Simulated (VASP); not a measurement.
# MgCd2S3 (P-3m1) in VASP: further runs

The runs below take MgCd2S3 through single point, with PBE.

All numbers are computed with VASP 6.6.1; they aren't measurements. Logs are shortened: lines on timing, memory, paths and dates and some standing lists are left out, and cuts for length are marked.

## Step 1: The cell of the first run

The structure is trigonal, space group P-3m1 (No. 164). The conventional cell has a = 3.841 Å, b = 3.841 Å, c = 9.351 Å, α = 90.00°, β = 90.00°, γ = 120.00°. Within 3.5 Å of Mg (site symmetry -3m) lie 6 S at 2.65 Å. Within 3.6 Å of Cd (site symmetry 3m) lie 6 S at 2.74 to 2.75 Å. Within 3.5 Å of S (site symmetry 3m) lie 3 Mg at 2.65 Å and 3 Cd at 2.75 Å. S (site symmetry -3m) has 6 Cd at 2.74 Å within 3.6 Å.

## Step 2: Single point, PBE

INCAR

```
PREC = Accurate
ENCUT = 600
EDIFF = 1E-6
ISMEAR = 0
SIGMA = 0.15
LREAL = False
LASPH = True
NELM = 120
ALGO = Normal
ISIF = 2
LWAVE = False
LCHARG = False
GGA = PE
NBANDS = 31
GGA_COMPAT = False
```

KPOINTS

```
Automatic mesh
0
Gamma
  4 4 2
```

POSCAR

```
MgCd2S3
1.0
    3.8414842393      0.0000000029      0.0000000000
   -1.9207421222      3.3268229380      0.0000000000
    0.0000000000      0.0000000000      9.3513728607
Mg Cd S
1 2 3
Direct
    0.0000000000      0.0000000000      0.0000000000
    0.6666666667      0.3333333333      0.6714092348
    0.3333333333      0.6666666667      0.3285907652
    0.3333333333      0.6666666667      0.8445452310
    0.6666666667      0.3333333333      0.1554547690
    0.0000000000      0.0000000000      0.5000000000
```

Potentials or basis: VASP PAW PBE potentials, release 64 (Mg, Cd, S).

On the command line:

```
cat potpaw_PBE.64/Mg/POTCAR potpaw_PBE.64/Cd/POTCAR potpaw_PBE.64/S/POTCAR > POTCAR
mpirun -np 1 vasp_std > vasp.out
```

OUTCAR:

```text
PREC = Accurate
   ENCUT = 600
   EDIFF = 1E-6
   ISMEAR = 0
   LREAL = False
   LASPH = True
   NELM = 120
   ISIF = 2
   GGA = PE

 ion  position               nearest neighbor table
   1  0.000  0.000  0.000-   4 2.65   5 2.65   5 2.65   4 2.65   5 2.65   4 2.65
   2  0.667  0.333  0.671-   6 2.74   6 2.74   6 2.74   4 2.75   4 2.75   4 2.75
   3  0.333  0.667  0.329-   6 2.74   6 2.74   6 2.74   5 2.75   5 2.75   5 2.75
   4  0.333  0.667  0.845-   1 2.65   1 2.65   1 2.65   2 2.75   2 2.75   2 2.75
   5  0.667  0.333  0.155-   1 2.65   1 2.65   1 2.65   3 2.75   3 2.75   3 2.75
   6  0.000  0.000  0.500-   2 2.74   3 2.74   2 2.74   3 2.74   2 2.74   3 2.74

  LATTYP: Found a hexagonal cell.
 ALAT       =     3.8414842393
 C/A-ratio  =     2.4343124371

  Lattice vectors:

 A1 = (   3.8414842393,   0.0000000029,   0.0000000000)
 A2 = (  -1.9207421222,   3.3268229380,   0.0000000000)
 A3 = (   0.0000000000,   0.0000000000,   9.3513728607)

Analysis of symmetry for initial positions (statically):
=====================================================================
 Subroutine PRICEL returns:
 Original cell was already a primitive cell.

 Routine SETGRP: Setting up the symmetry group for a
 hexagonal supercell.

 Subroutine GETGRP returns: Found 12 space group operations
 (whereof 12 operations were pure point group operations)
 out of a pool of 24 trial point group operations.

The static configuration has the point symmetry D_3d.

Analysis of symmetry for dynamics (positions and initial velocities):
=====================================================================
 Subroutine PRICEL returns:
 Original cell was already a primitive cell.

 Routine SETGRP: Setting up the symmetry group for a
 hexagonal supercell.

 Subroutine GETGRP returns: Found 12 space group operations
 (whereof 12 operations were pure point group operations)
 out of a pool of 24 trial point group operations.

The dynamic configuration has the point symmetry D_3d.

 Subroutine INISYM returns: Found 12 space group operations
 (whereof 12 operations are pure point group operations),
 and found     1 'primitive' translations

----------------------------------------------------------------------------------------

                                     Primitive cell

  volume of cell :     119.5100

  direct lattice vectors                    reciprocal lattice vectors
     3.841484239  0.000000003  0.000000000     0.260316049  0.150293541  0.000000000
    -1.920742122  3.326822938  0.000000000    -0.000000000  0.300587082  0.000000000
     0.000000000  0.000000000  9.351372861     0.000000000  0.000000000  0.106936170

  length of vectors
     3.841484239  3.841484239  9.351372861     0.300587082  0.300587082  0.106936170

  position of ions in fractional coordinates (direct lattice)
     0.000000000  0.000000000  0.000000000
     0.666666667  0.333333333  0.671409235
     0.333333333  0.666666667  0.328590765
     0.333333333  0.666666667  0.844545231
     0.666666667  0.333333333  0.155454769
     0.000000000  0.000000000  0.500000000

  ion indices of the primitive-cell ions
   primitive index   ion index
                 1           1
                 2           2
                 3           3
                 4           4
                 5           5
                 6           6

----------------------------------------------------------------------------------------

 KPOINTS: Automatic mesh

Automatic generation of k-mesh.
 Grid dimensions read from file:
 generate k-points for:    4    4    2

 Generating k-lattice:

  Cartesian coordinates                     Fractional coordinates (reciprocal lattice)
     0.065079012  0.037573385  0.000000000     0.250000000  0.000000000  0.000000000
    -0.000000000  0.075146771  0.000000000     0.000000000  0.250000000  0.000000000
     0.000000000  0.000000000  0.053468085     0.000000000  0.000000000  0.500000000

  Length of vectors
     0.075146771  0.075146771  0.053468085

  Shift w.r.t. Gamma in fractional coordinates (k-lattice)
     0.000000000  0.000000000  0.000000000

 Subroutine IBZKPT returns following result:
 ===========================================

 Found      8 irreducible k-points:

 Following reciprocal coordinates:
            Coordinates               Weight
  0.000000  0.000000  0.000000      1.000000
  0.250000  0.000000  0.000000      6.000000
  0.500000  0.000000  0.000000      3.000000
  0.250000  0.250000  0.000000      6.000000
  0.000000  0.000000  0.500000      1.000000
  0.250000  0.000000  0.500000      6.000000
  0.500000  0.000000  0.500000      3.000000
  0.250000  0.250000  0.500000      6.000000
   k-points           NKPTS =      8   k-points in BZ     NKDIM =      8   number of bands    NBANDS=     31
   number of dos      NEDOS =    301   number of ions     NIONS =      6
   total plane-waves  NPLWV =  81920
   dimension x,y,z NGX =    32 NGY =   32 NGZ =   80
   dimension x,y,z NGXF=    64 NGYF=   64 NGZF=  160
   ions per type =               1   2   3
   NGX,Y,Z   is equivalent  to a cutoff of  13.85, 13.85, 14.22 a.u.
   NGXF,Y,Z  is equivalent  to a cutoff of  27.70, 27.70, 28.44 a.u.
 SYSTEM =  unknown system
   PREC   = accura    normal or accurate (medium, high low for compatibility)
   ISTART =      0    job   : 0-new  1-cont  2-samecut
   ICHARG =      2    charge: 1-file 2-atom 10-const
   ISPIN  =      1    spin polarized calculation?
   LNONCOLLINEAR =      F non collinear calculations
   LSORBIT =      F    spin-orbit coupling
   LASPH  =      T    aspherical Exc in radial PAW
   ENCUT  =  600.0 eV  44.10 Ry    6.64 a.u.   7.67  7.67 18.68*2*pi/ulx,y,z
   NELM   =    120;   NELMIN=  2; NELMDL= -5     # of ELM steps
   EDIFF  = 0.1E-05   stopping-criterion for ELM
   LREAL  =      F    real-space projection
   EDIFFG = 0.1E-04   stopping-criterion for IOM
   NSW    =      0    number of steps for IOM
   IBRION =     -1    ionic relax: 0-MD 1-quasi-New 2-CG
   NFREE  =      0    steps in history (QN), initial steepest desc. (CG)
   ISIF   =      2    stress and relaxation
   ISYM   =      2    0-nonsym 1-usesym 2-fastsym
   POTIM  = 0.5000    time-step for ionic-motion
   TEBEG  =    0.0;   TEEND  =   0.0 temperature during run
   PSTRESS=    0.0 pullay stress
   NELECT =      44.0000    total number of electrons
   NUPDOWN=      -1.0000    fix difference up-down
   EMIN   =  10.00;   EMAX   =-10.00  energy-range for DOS
   EFERMI =   0.00;   METHOD = LEGACY
   ISMEAR =     0;   SIGMA  =   0.15  broadening in eV -4-tet -1-fermi 0-gaus
   EFERMI_NEDOS =   21; number of points for ismear=-14 and -15
   IALGO  =     38    algorithm
   IMIX   =      4    mixing-type and parameters
     AMIX     =   0.40;   BMIX     =  1.00
     AMIX_MAG =   1.60;   BMIX_MAG =  1.00
  volume/ion in A,a.u.               =      19.92       134.42
  Fermi-wavevector in a.u.,A,eV,Ry     =   1.173341  2.217294 18.731546  1.376730
  Thomas-Fermi vector in A             =   2.309756
   LORBIT       =      0    0 simple, 1 ext, 2 COOP (PROOUT), +10 PAW based schemes
   GGA     = PE    functional components
   LHFCALC =     F    Hartree Fock is set to
   AEXX    =    0.0000 exact exchange contribution
   IVDW    =     0    specifies the selected vdW correction
   LEPSILON=     F    determine dielectric tensor
   LRPA    =     F    only Hartree local field effects (RPA)
 non-spin polarized calculation
 Gauss-broadening in eV      SIGMA  =   0.15
  energy-cutoff  :      600.00
  volume of cell :      119.51
 maximum number of plane-waves:      4051
 NGX is ok and might be reduce to    32

 number of electron      43.9999998 magnetization

 Free energy of the ion-electron system (eV)
  ---------------------------------------------------
  ext. energy  EPLUGINS =         0.00000000
  ---------------------------------------------------
  free energy    TOTEN  =       -20.07515824 eV

  energy without entropy =      -20.07515647  energy(sigma->0) =      -20.07515736

 E-fermi :   3.4312     XC(G=0): -10.0873

 val. band max:        2.9865541237   @ k =   0.0000   0.0000   0.0000
 cond. band min:       3.8836924610   @ k =   0.5000   0.0000   0.0000
 fundamental gap:      0.8971383372
 Fermi energy:         3.4312196083

 k-point     1 :       0.0000    0.0000    0.0000
  band No.  band energies     occupation
      1      -9.6349      2.00000
      2      -8.8885      2.00000
      3      -8.7593      2.00000
      4      -4.7450      2.00000
      5      -4.7450      2.00000
      6      -4.6644      2.00000
[... 23 lines left out ...]
     30       9.8745      0.00000
     31      10.9502      0.00000

 k-point     2 :       0.2500    0.0000    0.0000
  band No.  band energies     occupation
      1      -9.1974      2.00000
      2      -8.7598      2.00000
      3      -8.5406      2.00000
      4      -4.6973      2.00000
      5      -4.6948      2.00000
      6      -4.6073      2.00000
[... 23 lines left out ...]
     30      10.2845      0.00000
     31      10.5718      0.00000

 k-point     3 :       0.5000    0.0000    0.0000
  band No.  band energies     occupation
      1      -8.6745      2.00000
      2      -8.5654      2.00000
      3      -8.3508      2.00000
      4      -4.7252      2.00000
      5      -4.6890      2.00000
      6      -4.6736      2.00000
[... 23 lines left out ...]
     30      10.4859      0.00000
     31      11.4165      0.00000

 k-point     4 :       0.2500    0.2500    0.0000
  band No.  band energies     occupation
      1      -8.6649      2.00000
      2      -8.5788      2.00000
      3      -8.3682      2.00000
      4      -4.6655      2.00000
      5      -4.6550      2.00000
      6      -4.5947      2.00000
[... 23 lines left out ...]
     30      10.4119      0.00000
     31      10.8705      0.00000

 k-point     5 :       0.0000    0.0000    0.5000
  band No.  band energies     occupation
      1      -9.3988      2.00000
      2      -9.3955      2.00000
      3      -8.4621      2.00000
      4      -4.7464      2.00000
      5      -4.7464      2.00000
      6      -4.7069      2.00000
[... 23 lines left out ...]
     30      10.9451      0.00000
     31      10.9451      0.00000

 k-point     6 :       0.2500    0.0000    0.5000
  band No.  band energies     occupation
      1      -9.0587      2.00000
      2      -9.0078      2.00000
      3      -8.4298      2.00000
      4      -4.6945      2.00000
      5      -4.6821      2.00000
      6      -4.6352      2.00000
[... 23 lines left out ...]
     30      10.0684      0.00000
     31      10.5941      0.00000

 k-point     7 :       0.5000    0.0000    0.5000
  band No.  band energies     occupation
      1      -8.7042      2.00000
      2      -8.4976      2.00000
      3      -8.3891      2.00000
      4      -4.7219      2.00000
      5      -4.7063      2.00000
      6      -4.6567      2.00000
[... 23 lines left out ...]
     30      10.8503      0.00000
     31      11.4773      0.00000

 k-point     8 :       0.2500    0.2500    0.5000
  band No.  band energies     occupation
      1      -8.6540      2.00000
      2      -8.5907      2.00000
      3      -8.3672      2.00000
      4      -4.6698      2.00000
      5      -4.6315      2.00000
      6      -4.5933      2.00000
[... 23 lines left out ...]
     30      10.6155      0.00000
     31      10.8036      0.00000

------------------------ aborting loop because EDIFF is reached ----------------------------------------

  FORCE on cell =-STRESS in cart. coord.  units (eV):
  Direction    XX          YY          ZZ          XY          YZ          ZX
  --------------------------------------------------------------------------------------
  -------------------------------------------------------------------------------------
  Total       -0.0600075     -0.0600075      0.0550332      0.0000000     -0.0000000      0.0000000
  in kB       -0.8044738     -0.8044738      0.7377875      0.0000000     -0.0000000      0.0000000
  external PRESSURE =      -0.2903867 kB  Pullay stress =       0.0000000 kB

 VOLUME and BASIS-vectors are now :
 -----------------------------------------------------------------------------
  energy-cutoff  :      600.00
  volume of cell :      119.51
      direct lattice vectors                 reciprocal lattice vectors
     3.841484239  0.000000003  0.000000000     0.260316049  0.150293541  0.000000000
    -1.920742122  3.326822938  0.000000000    -0.000000000  0.300587082  0.000000000
     0.000000000  0.000000000  9.351372861     0.000000000  0.000000000  0.106936170

 POSITION                                       TOTAL-FORCE (eV/Angst)
 -----------------------------------------------------------------------------------
      0.00000      0.00000      0.00000         0.000000      0.000000      0.000000
      1.92074      1.10894      6.27860        -0.000000     -0.000000     -0.008102
     -0.00000      2.21788      3.07277         0.000000      0.000000      0.008102
     -0.00000      2.21788      7.89766        -0.000000      0.000000      0.038464
      1.92074      1.10894      1.45372         0.000000     -0.000000     -0.038464
      0.00000      0.00000      4.67569         0.000000      0.000000      0.000000
 -----------------------------------------------------------------------------------
    total drift:                               -0.000000      0.000000      0.000000

  FREE ENERGIE OF THE ION-ELECTRON SYSTEM (eV)
  ---------------------------------------------------
  free  energy   TOTEN  =       -20.0751582415 eV

  energy  without entropy=      -20.0751564698  energy(sigma->0) =      -20.07515736
```

Run time: 51 s. Hardware: 1 thread of Intel Xeon (Emerald Rapids), shared host; peak memory 0.28 GiB.

Results:

* Free energy: -20.0752 eV
* Pressure: 0.0 GPa
* Largest force: 0.038 eV/Å
* Band gap on the k mesh: 0.90 eV (least direct gap 1.43 eV)

Forces on the atoms (eV/Å):
```
Mg   0.000  0.000  0.000
Cd   0.000  0.000 -0.008
Cd   0.000  0.000  0.008
S    0.000  0.000  0.038
S    0.000  0.000 -0.038
S    0.000  0.000  0.000
```

Stress tensor (GPa, compression positive):
```
-0.08  0.00  0.00
 0.00 -0.08  0.00
 0.00  0.00  0.07
```

Caveat: the k points lie up to 0.47 Å⁻¹ apart. A k mesh can miss the band edges.

## Step 3: Single point, PBE

INCAR

```
ALGO = Normal
EDIFF = 1E-6
ENCUT = 600
GGA = PE
GGA_COMPAT = F
ISIF = 2
ISMEAR = 0
LASPH = T
LCHARG = F
LREAL = F
LWAVE = F
NBANDS = 31
NELM = 120
PREC = Accurate
SIGMA = 0.1
```

KPOINTS

```
k-points
0
Gamma
  6 6 2
```

Changes to POSCAR since step 2:

```diff
@@ -2,4 +2,4 @@
 1.0
-    3.8414842393      0.0000000029      0.0000000000
-   -1.9207421222      3.3268229380      0.0000000000
+    3.8414842393      0.0000000000      0.0000000000
+   -1.9207421197      3.3268229395      0.0000000000
     0.0000000000      0.0000000000      9.3513728607
```

Potentials or basis: VASP PAW PBE potentials, release 64 (Mg, Cd, S).

On the command line:

```
cat potpaw_PBE.64/Mg/POTCAR potpaw_PBE.64/Cd/POTCAR potpaw_PBE.64/S/POTCAR > POTCAR
mpirun -np 1 vasp_std > vasp.out
```

It took 55 s on 1 thread of Intel Xeon 8481C, shared host; peak memory 0.3 GiB.

Results (log left out):

```
Free energy            : -20.1583 eV
Pressure               : -0.2 GPa
Largest force          : 0.017 eV/Å
Band gap on the k mesh : 0.91 eV (least direct gap 1.45 eV)
```

Forces in eV/Å, atoms in the order of the input:
```
Mg   0.000  0.000  0.000
Cd   0.000  0.000 -0.004
Cd   0.000  0.000  0.004
S    0.000  0.000  0.017
S    0.000  0.000 -0.017
S    0.000  0.000  0.000
```

Stress tensor (GPa, compression positive):
```
-0.35  0.00  0.00
 0.00 -0.35  0.00
 0.00  0.00  0.18
```

Levels at points of the mesh, in eV from the valence-band top:
| k point | band 19 | band 20 | band 21 | band 22 | band 23 | band 24 | band 25 | band 26 |
| --- | --- | --- | --- | --- | --- | --- | --- | --- |
| (0.00, 0.00, 0.00) | -0.49 | -0.45 | 0.00 | 0.00 | 1.57 | 3.94 | 4.00 | 6.71 |
| (0.50, 0.00, 0.00) | -1.40 | -1.03 | -0.91 | -0.53 | 0.91 | 3.99 | 4.24 | 5.32 |
| (0.00, 0.00, 0.50) | -0.31 | -0.31 | -0.08 | -0.08 | 2.87 | 3.36 | 3.82 | 6.18 |
| (0.50, 0.00, 0.50) | -1.63 | -1.56 | -0.16 | -0.10 | 1.82 | 2.58 | 3.81 | 5.73 |

A k mesh can miss the band edges.
